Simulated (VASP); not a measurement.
# Cd2TeO3 (P-6m2) in VASP: notebook

The runs below take Cd2TeO3 through single point, relaxation of cell and atoms, with PBE.

All numbers are computed with VASP 6.6.1; they aren't measurements. Logs are shortened: lines on timing, memory, paths and dates and some standing lists are left out, and cuts for length are marked.

### 1 The cell of the first run

It takes space group P-6m2 (No. 187, hexagonal). Conventional cell: a = 3.852 Å, b = 3.852 Å, c = 7.663 Å, α = 90.00°, β = 90.00°, γ = 120.00°. Cd (site symmetry 3m) has 9 O at 2.62 to 3.31 Å and 1 Cd at 2.75 Å and 3 Te at 3.31 Å within 3.5 Å. Te (site symmetry -6m2) has 3 O at 2.22 Å within 2.9 Å. O (site symmetry -6m2) has 3 O at 2.22 Å and 6 Cd at 2.62 Å within 2.9 Å. O (site symmetry -6m2) has 3 Te at 2.22 Å within 2.9 Å. Within 2.9 Å of O (site symmetry -6m2) lie 3 O at 2.22 Å and 6 Cd at 2.62 Å.

The cell was generated, and may not be a known phase.

### 2 Single point, PBE

Contents of INCAR:

```
ALGO = Normal ; EDIFF = 1E-7
ENCUT = 520 ; GGA = PE
ISIF = 2 ; ISMEAR = 0
LASPH = True ; LCHARG = False
LREAL = False ; LWAVE = False
NBANDS = 33 ; NELM = 80
PREC = Accurate ; SIGMA = 0.1
```

Contents of KPOINTS:

```
k-points
0
Gamma
  12 12 6
```

Contents of POSCAR:

```
Cd2TeO3
1.0
    3.8524001445      0.0000000000      0.0000000000
   -1.9262000722      3.3362763907      0.0000000000
    0.0000000000      0.0000000000      7.6626784039
Cd Te O
2 1 3
Direct
    0.0000000000      0.0000000000      0.3203710012
    0.0000000000      0.0000000000      0.6796289988
    0.3333333333      0.6666666667      0.0000000000
    0.3333333333      0.6666666667      0.5000000000
    0.6666666667      0.3333333333      0.0000000000
    0.6666666667      0.3333333333      0.5000000000
```

Potentials or basis: VASP PAW PBE potentials, release 64 (Cd, Te, O).

Launch:

```sh
cat potpaw_PBE.64/Cd/POTCAR potpaw_PBE.64/Te/POTCAR potpaw_PBE.64/O/POTCAR > POTCAR
mpirun -np 1 vasp_std > vasp.out
```

OUTCAR:

```text
EDIFF = 1E-7
   ENCUT = 520
   GGA = PE
   ISIF = 2
   ISMEAR = 0
   LASPH = True
   LREAL = False
   NELM = 80
   PREC = Accurate

 ion  position               nearest neighbor table
   1  0.000  0.000  0.320-   4 2.62   6 2.62   4 2.62   6 2.62   6 2.62   4 2.62   2 2.75   3 3.31
                             3 3.31   3 3.31
   2  0.000  0.000  0.680-   4 2.62   6 2.62   4 2.62   6 2.62   6 2.62   4 2.62   1 2.75   3 3.31
                             3 3.31   3 3.31
   3  0.333  0.667  0.000-   5 2.22   5 2.22   5 2.22   1 3.31   2 3.31   2 3.31   1 3.31   2 3.31
                             1 3.31
   4  0.333  0.667  0.500-   1 2.62   2 2.62   1 2.62   2 2.62   1 2.62   2 2.62
   5  0.667  0.333  0.000-   3 2.22   3 2.22   3 2.22
   6  0.667  0.333  0.500-   1 2.62   2 2.62   1 2.62   2 2.62   1 2.62   2 2.62

  LATTYP: Found a hexagonal cell.
 ALAT       =     3.8524001445
 C/A-ratio  =     1.9890660670

  Lattice vectors:

 A1 = (   3.8524001445,   0.0000000000,   0.0000000000)
 A2 = (  -1.9262000722,   3.3362763907,   0.0000000000)
 A3 = (   0.0000000000,   0.0000000000,   7.6626784039)

Analysis of symmetry for initial positions (statically):
=====================================================================
 Subroutine PRICEL returns:
 Original cell was already a primitive cell.

 Routine SETGRP: Setting up the symmetry group for a
 hexagonal supercell.

 Subroutine GETGRP returns: Found 12 space group operations
 (whereof 12 operations were pure point group operations)
 out of a pool of 24 trial point group operations.

The static configuration has the point symmetry D_3h.

Analysis of symmetry for dynamics (positions and initial velocities):
=====================================================================
 Subroutine PRICEL returns:
 Original cell was already a primitive cell.

 Routine SETGRP: Setting up the symmetry group for a
 hexagonal supercell.

 Subroutine GETGRP returns: Found 12 space group operations
 (whereof 12 operations were pure point group operations)
 out of a pool of 24 trial point group operations.

The dynamic configuration has the point symmetry D_3h.

 Subroutine INISYM returns: Found 12 space group operations
 (whereof 12 operations are pure point group operations),
 and found     1 'primitive' translations

----------------------------------------------------------------------------------------

                                     Primitive cell

  volume of cell :      98.4859

  direct lattice vectors                    reciprocal lattice vectors
     3.852400144  0.000000000  0.000000000     0.259578435  0.149867679  0.000000000
    -1.926200072  3.336276391  0.000000000     0.000000000  0.299735358  0.000000000
     0.000000000  0.000000000  7.662678404     0.000000000  0.000000000  0.130502671

  length of vectors
     3.852400144  3.852400144  7.662678404     0.299735358  0.299735358  0.130502671

  position of ions in fractional coordinates (direct lattice)
     0.000000000  0.000000000  0.320371001
     0.000000000  0.000000000  0.679628999
     0.333333333  0.666666667  0.000000000
     0.333333333  0.666666667  0.500000000
     0.666666667  0.333333333  0.000000000
     0.666666667  0.333333333  0.500000000

  ion indices of the primitive-cell ions
   primitive index   ion index
                 1           1
                 2           2
                 3           3
                 4           4
                 5           5
                 6           6

----------------------------------------------------------------------------------------

 KPOINTS: k-points

Automatic generation of k-mesh.
 Grid dimensions read from file:
 generate k-points for:   12   12    6

 Generating k-lattice:

  Cartesian coordinates                     Fractional coordinates (reciprocal lattice)
     0.021631536  0.012488973  0.000000000     0.083333333 -0.000000000  0.000000000
     0.000000000  0.024977947  0.000000000     0.000000000  0.083333333  0.000000000
     0.000000000  0.000000000  0.021750445     0.000000000  0.000000000  0.166666667

  Length of vectors
     0.024977947  0.024977947  0.021750445

  Shift w.r.t. Gamma in fractional coordinates (k-lattice)
     0.000000000  0.000000000  0.000000000

 Subroutine IBZKPT returns following result:
 ===========================================

 Found     76 irreducible k-points:

 Following reciprocal coordinates:
            Coordinates               Weight
  0.000000  0.000000  0.000000      1.000000
  0.083333  0.000000  0.000000      6.000000
  0.166667  0.000000  0.000000      6.000000
  0.250000 -0.000000  0.000000      6.000000
  0.333333  0.000000  0.000000      6.000000
  0.416667 -0.000000  0.000000      6.000000
[... 16 lines left out ...]
  0.250000 -0.000000  0.166667     12.000000
  0.333333  0.000000  0.166667     12.000000
 [... further k-points ...]
   k-points           NKPTS =     76   k-points in BZ     NKDIM =     76   number of bands    NBANDS=     33
   number of dos      NEDOS =    301   number of ions     NIONS =      6
   total plane-waves  NPLWV =  54000
   dimension x,y,z NGX =    30 NGY =   30 NGZ =   60
   dimension x,y,z NGXF=    60 NGYF=   60 NGZF=  120
   ions per type =               2   1   3
   NGX,Y,Z   is equivalent  to a cutoff of  12.95, 12.95, 13.02 a.u.
   NGXF,Y,Z  is equivalent  to a cutoff of  25.89, 25.89, 26.03 a.u.
 SYSTEM =  unknown system
   PREC   = accura    normal or accurate (medium, high low for compatibility)
   ISTART =      0    job   : 0-new  1-cont  2-samecut
   ICHARG =      2    charge: 1-file 2-atom 10-const
   ISPIN  =      1    spin polarized calculation?
   LNONCOLLINEAR =      F non collinear calculations
   LSORBIT =      F    spin-orbit coupling
   LASPH  =      T    aspherical Exc in radial PAW
   ENCUT  =  520.0 eV  38.22 Ry    6.18 a.u.   7.16  7.16 14.25*2*pi/ulx,y,z
   NELM   =     80;   NELMIN=  2; NELMDL= -5     # of ELM steps
   EDIFF  = 0.1E-06   stopping-criterion for ELM
   LREAL  =      F    real-space projection
   EDIFFG = 0.1E-05   stopping-criterion for IOM
   NSW    =      0    number of steps for IOM
   IBRION =     -1    ionic relax: 0-MD 1-quasi-New 2-CG
   NFREE  =      0    steps in history (QN), initial steepest desc. (CG)
   ISIF   =      2    stress and relaxation
   ISYM   =      2    0-nonsym 1-usesym 2-fastsym
   POTIM  = 0.5000    time-step for ionic-motion
   TEBEG  =    0.0;   TEEND  =   0.0 temperature during run
   PSTRESS=    0.0 pullay stress
   NELECT =      48.0000    total number of electrons
   NUPDOWN=      -1.0000    fix difference up-down
   EMIN   =  10.00;   EMAX   =-10.00  energy-range for DOS
   EFERMI =   0.00;   METHOD = LEGACY
   ISMEAR =     0;   SIGMA  =   0.10  broadening in eV -4-tet -1-fermi 0-gaus
   EFERMI_NEDOS =   21; number of points for ismear=-14 and -15
   IALGO  =     38    algorithm
   IMIX   =      4    mixing-type and parameters
     AMIX     =   0.40;   BMIX     =  1.00
     AMIX_MAG =   1.60;   BMIX_MAG =  1.00
  volume/ion in A,a.u.               =      16.41       110.77
  Fermi-wavevector in a.u.,A,eV,Ry     =   1.288340  2.434610 22.583230  1.659821
  Thomas-Fermi vector in A             =   2.420300
   LORBIT       =      0    0 simple, 1 ext, 2 COOP (PROOUT), +10 PAW based schemes
   GGA     = PE    functional components
   LHFCALC =     F    Hartree Fock is set to
   AEXX    =    0.0000 exact exchange contribution
   IVDW    =     0    specifies the selected vdW correction
   LEPSILON=     F    determine dielectric tensor
   LRPA    =     F    only Hartree local field effects (RPA)
 non-spin polarized calculation
 Gauss-broadening in eV      SIGMA  =   0.10
  energy-cutoff  :      520.00
  volume of cell :       98.49
 maximum number of plane-waves:      2676
 NGX is ok and might be reduce to    30

 number of electron      48.0000032 magnetization

 Free energy of the ion-electron system (eV)
  ---------------------------------------------------
  ext. energy  EPLUGINS =         0.00000000
  ---------------------------------------------------
  free energy    TOTEN  =       -18.80362509 eV

  energy without entropy =      -18.78051063  energy(sigma->0) =      -18.79206786

 E-fermi :   3.6793     XC(G=0): -10.5934

 val. band max:        3.6792664886   @ k =   0.4167   0.0833   0.0000
 cond. band min:       3.6798509151   @ k =   0.4167   0.1667   0.1667
 fundamental gap:      0.0005844265
 Fermi energy:         3.6793372217

 k-point     1 :       0.0000    0.0000    0.0000
  band No.  band energies     occupation
      1     -15.3575      2.00000
      2     -14.7598      2.00000
      3     -11.6545      2.00000
      4      -6.0152      2.00000
      5      -4.8801      2.00000
      6      -4.5903      2.00000
[... 25 lines left out ...]
     32      12.6609      0.00000
     33      13.5522      0.00000

 k-point     2 :       0.0833    0.0000    0.0000
  band No.  band energies     occupation
      1     -15.3213      2.00000
      2     -14.7209      2.00000
      3     -11.7170      2.00000
      4      -6.1887      2.00000
      5      -4.8890      2.00000
      6      -4.6145      2.00000
[... 25 lines left out ...]
     32      12.2018      0.00000
     33      13.2019      0.00000
[... 754 lines left out ...]
     32      11.2369      0.00000
     33      12.6370      0.00000

 k-point    24 :       0.3333    0.0000    0.1667
  band No.  band energies     occupation
      1     -14.9101      2.00000
      2     -14.1974      2.00000
      3     -12.4634      2.00000
      4      -7.6586      2.00000
      5      -4.9219      2.00000
      6      -4.7560      2.00000
[... 25 lines left out ...]
     32      11.0302      0.00000
     33      12.4477      0.00000

 [... further k-points ...]

------------------------ aborting loop because EDIFF is reached ----------------------------------------

  FORCE on cell =-STRESS in cart. coord.  units (eV):
  Direction    XX          YY          ZZ          XY          YZ          ZX
  --------------------------------------------------------------------------------------
  -------------------------------------------------------------------------------------
  Total        0.0144534      0.0144534      0.1639057      0.0000000     -0.0000000      0.0000000
  in kB        0.2351286      0.2351286      2.6664320      0.0000000     -0.0000000      0.0000000
  external PRESSURE =       1.0455631 kB  Pullay stress =       0.0000000 kB

 VOLUME and BASIS-vectors are now :
 -----------------------------------------------------------------------------
  energy-cutoff  :      520.00
  volume of cell :       98.49
      direct lattice vectors                 reciprocal lattice vectors
     3.852400144  0.000000000  0.000000000     0.259578435  0.149867679  0.000000000
    -1.926200072  3.336276391  0.000000000     0.000000000  0.299735358  0.000000000
     0.000000000  0.000000000  7.662678404     0.000000000  0.000000000  0.130502671

 POSITION                                       TOTAL-FORCE (eV/Angst)
 -----------------------------------------------------------------------------------
      0.00000      0.00000      2.45490         0.000000     -0.000000     -0.067638
      0.00000      0.00000      5.20778         0.000000     -0.000000      0.067638
     -0.00000      2.22418      0.00000         0.000000     -0.000000      0.000000
     -0.00000      2.22418      3.83134         0.000000     -0.000000      0.000000
      1.92620      1.11209      0.00000         0.000000     -0.000000      0.000000
      1.92620      1.11209      3.83134        -0.000000      0.000000      0.000000
 -----------------------------------------------------------------------------------
    total drift:                               -0.000000      0.000000      0.000000

  FREE ENERGIE OF THE ION-ELECTRON SYSTEM (eV)
  ---------------------------------------------------
  free  energy   TOTEN  =       -18.8036250947 eV

  energy  without entropy=      -18.7805106314  energy(sigma->0) =      -18.79206786
```

Wall time 11 min (1 thread of Intel Xeon 8259CL, shared host); peak memory 0.37 GiB.

Results:

| Item | Value |
| --- | --- |
| Free energy | -18.8036 eV |
| Pressure | 0.1 GPa |
| Largest force | 0.068 eV/Å |
| Band gap on the k mesh | zero (bands 24 and 25 overlap by 0.40 eV) |

Forces in eV/Å, atoms in the order of the input:
```
Cd   0.000  0.000 -0.068
Cd   0.000  0.000  0.068
Te   0.000  0.000  0.000
O    0.000  0.000  0.000
O    0.000  0.000  0.000
O    0.000  0.000  0.000
```

Stress tensor (GPa, compression positive):
```
0.02 0.00 0.00
0.00 0.02 0.00
0.00 0.00 0.27
```

Levels at points of the mesh, in eV from the Fermi level:
```csv
k point,band 21,band 22,band 23,band 24,band 25,band 26,band 27,band 28
"(0.00, 0.00, 0.00)",-1.48,-0.93,-0.70,-0.70,-0.08,1.37,1.37,4.27
"(0.50, 0.00, 0.00)",-2.20,-1.09,-0.77,0.02,0.47,1.48,2.95,3.59
"(0.00, 0.00, 0.50)",-1.07,-0.88,-0.67,-0.67,1.33,1.33,1.38,1.41
"(0.50, 0.00, 0.50)",-1.98,-1.82,-0.69,0.04,0.47,1.54,3.51,3.54
```

Caveat: semilocal functionals underestimate gaps, and a narrow one can read as zero; spin-orbit coupling is left out, which moves the levels of the heavy elements.

### 3 Relaxation of cell and atoms, PBE

This run uses another cell than the first one, of 16.49 Å³/atom.

Contents of INCAR:

```
SYSTEM = Cd2TeO3
PREC     = Accurate       ! precision mode
ENCUT    = 600            ! plane-wave cutoff, eV
EDIFF    = 1E-6           ! SCF threshold, eV
ISMEAR   = 0              ! smearing method
SIGMA    = 0.1            ! smearing width, eV
LREAL    = .FALSE.        ! projectors in reciprocal space
LASPH    = .TRUE.         ! aspherical terms in the spheres
NELM     = 60             ! most SCF steps
ALGO     = Normal         ! electronic algorithm
ISIF     = 3              ! what is computed and relaxed
LWAVE    = .FALSE.        ! write WAVECAR
LCHARG   = .FALSE.        ! write CHGCAR
GGA      = PE             ! functional
IBRION   = 2              ! ionic algorithm
NSW      = 100            ! ionic steps
EDIFFG   = -0.01          ! ionic threshold
```

Contents of KPOINTS:

```
Automatic mesh
0
G
  12 12 6
  0 0 0
```

Contents of POSCAR:

```
Cd2TeO3
1.0
    3.8400197472      0.0000000000      0.0000000000
   -1.9200098736      3.3255546521      0.0000000000
    0.0000000000      0.0000000000      7.7465691972
Cd Te O
2 1 3
Direct
    0.0000000000      0.0000000000      0.3210015172
    0.0000000000      0.0000000000      0.6789984828
    0.3333333333      0.6666666667      0.0000000000
    0.3333333333      0.6666666667      0.5000000000
    0.6666666667      0.3333333333      0.0000000000
    0.6666666667      0.3333333333      0.5000000000
```

Potentials or basis: VASP PAW PBE potentials, release 64 (Cd, Te, O).

Launch:

```sh
cat potpaw_PBE.64/Cd/POTCAR potpaw_PBE.64/Te/POTCAR potpaw_PBE.64/O/POTCAR > POTCAR
mpirun -np 1 vasp_std > vasp.out
```

OUTCAR:

```text
SYSTEM = Cd2TeO3
   PREC = Accurate
   ENCUT = 600
   EDIFF = 1E-6
   ISMEAR = 0
   LREAL = .FALSE.
   LASPH = .TRUE.
   NELM = 60
   ISIF = 3
   GGA = PE
   IBRION = 2
   NSW = 100
   EDIFFG = -0.01

 ion  position               nearest neighbor table
   1  0.000  0.000  0.321-   4 2.61   6 2.61   4 2.61   6 2.61   6 2.61   4 2.61   2 2.77   3 3.33
                             3 3.33   3 3.33
   2  0.000  0.000  0.679-   4 2.61   6 2.61   4 2.61   6 2.61   6 2.61   4 2.61   1 2.77   3 3.33
                             3 3.33   3 3.33
   3  0.333  0.667  0.000-   5 2.22   5 2.22   5 2.22   1 3.33   2 3.33   2 3.33   1 3.33   2 3.33
                             1 3.33
   4  0.333  0.667  0.500-   1 2.61   2 2.61   1 2.61   2 2.61   1 2.61   2 2.61
   5  0.667  0.333  0.000-   3 2.22   3 2.22   3 2.22
   6  0.667  0.333  0.500-   1 2.61   2 2.61   1 2.61   2 2.61   1 2.61   2 2.61

[... 440 lines left out ...]
  free energy    TOTEN  =       -18.80760781 eV

  energy without entropy =      -18.78453703  energy(sigma->0) =      -18.79607242

 E-fermi :   3.6961     XC(G=0): -10.6053

 val. band max:        3.6947747298   @ k =   0.4167   0.1667   0.1667
 cond. band min:       3.7165333734   @ k =   0.5000   0.0000   0.0000
 fundamental gap:      0.0217586437
 Fermi energy:         3.6961489904

 k-point     1 :       0.0000    0.0000    0.0000
  band No.  band energies     occupation
      1     -15.3567      2.00000
      2     -14.7451      2.00000
      3     -11.6290      2.00000
      4      -5.9973      2.00000
      5      -4.8461      2.00000
      6      -4.5625      2.00000
[... 733 lines left out ...]
     27       6.0543      0.00000
     28       6.7360      0.00000

 [... further k-points ...]

------------------------ aborting loop because EDIFF is reached ----------------------------------------

  FORCE on cell =-STRESS in cart. coord.  units (eV):
  Direction    XX          YY          ZZ          XY          YZ          ZX
  --------------------------------------------------------------------------------------
  -------------------------------------------------------------------------------------
  Total        0.0584260      0.0584260      0.0354070      0.0000000      0.0000000      0.0000000
  in kB        0.9524929      0.9524929      0.5772250      0.0000000      0.0000000      0.0000000
  external PRESSURE =       0.8274036 kB  Pullay stress =       0.0000000 kB
[... 21 lines left out ...]
  FREE ENERGIE OF THE ION-ELECTRON SYSTEM (eV)
  ---------------------------------------------------
  free  energy   TOTEN  =       -18.8076078102 eV

  energy  without entropy=      -18.7845370340  energy(sigma->0) =      -18.79607242

 reached required accuracy - stopping structural energy minimisation
```

OSZICAR:

```text
N       E                     dE             d eps       ncg     rms          rms(c)
DAV:   1     0.409385079027E+03    0.40939E+03   -0.26897E+04  4256   0.184E+03
[... 64 lines left out ...]
       N       E                     dE             d eps       ncg     rms          rms(c)
DAV:   1    -0.188078609588E+02   -0.35459E-03   -0.15835E-01  4412   0.221E+00    0.174E-01
DAV:   2    -0.188077358746E+02    0.12508E-03   -0.16442E-03  4968   0.305E-01    0.803E-02
DAV:   3    -0.188077059913E+02    0.29883E-04   -0.47976E-04  5824   0.170E-01    0.853E-02
DAV:   4    -0.188076091977E+02    0.96794E-04   -0.16528E-04  5976   0.979E-02    0.250E-02
DAV:   5    -0.188076075824E+02    0.16152E-05   -0.23283E-05  4272   0.316E-02    0.144E-02
DAV:   6    -0.188076078102E+02   -0.22772E-06   -0.18923E-06  3068   0.115E-02
   7 F= -.18807608E+02 E0= -.18796072E+02  d E =-.482323E-03
```

Run time: 31 min. Hardware: 1 thread of Intel Xeon 8259CL, shared host; peak memory 0.44 GiB.

What came out:

- Free energy: -18.8076 eV
- Relaxed volume: 16.38 Å³/atom
- Relaxed cell: a = 3.849 Å, b = 3.849 Å, c = 7.659 Å, α = 90.00°, β = 90.00°, γ = 120.00°
- Space group after relaxing (to 0.1 Å): P-6m2 (No. 187)
- Energy gained by relaxing: 0.4 meV/atom
- Ionic steps: 7
- Pressure after relaxing: 0.1 GPa
- Largest force after relaxing: 0.009 eV/Å
- Band gap on the k mesh: zero (bands 24 and 25 overlap by 0.39 eV)

Forces on the atoms (eV/Å):
```
Cd   0.000  0.000 -0.009
Cd   0.000  0.000  0.009
Te   0.000  0.000  0.000
O    0.000  0.000  0.000
O    0.000  0.000  0.000
O    0.000  0.000  0.000
```

Step by step:
| step | energy change (eV) | largest force (eV/Å) | pressure (GPa) | volume (Å³) |
| --- | --- | --- | --- | --- |
| 1 | 0.0000 | 0.0121 | 0.04 | 98.93 |
| 2 | -0.0010 | 0.0262 | -0.13 | 98.99 |
| 3 | -0.0013 | 0.0459 | -0.34 | 99.07 |
| 4 | -0.0018 | 0.0574 | -0.19 | 98.77 |
| 5 | -0.0020 | 0.0689 | -0.03 | 98.45 |
| 6 | -0.0024 | 0.0364 | 0.04 | 98.36 |
| 7 | -0.0025 | 0.0093 | 0.08 | 98.28 |

Final structure:
```
Cd Te O
1.0
     3.84926    0.00000    0.00000
    -1.92463    3.33356    0.00000
     0.00000    0.00000    7.65896
Cd Te O
2 1 3
Direct
  0.00000 0.00000 0.31953
  0.00000 0.00000 0.68047
  0.33333 0.66667 0.00000
  0.33333 0.66667 0.50000
  0.66667 0.33333 0.00000
  0.66667 0.33333 0.50000
```

Caveat: semilocal functionals underestimate gaps, and a narrow one can read as zero; spin-orbit coupling is left out, which moves the levels of the heavy elements.

The gap in the log of VASP goes by the Fermi energy; the results here count the filled bands.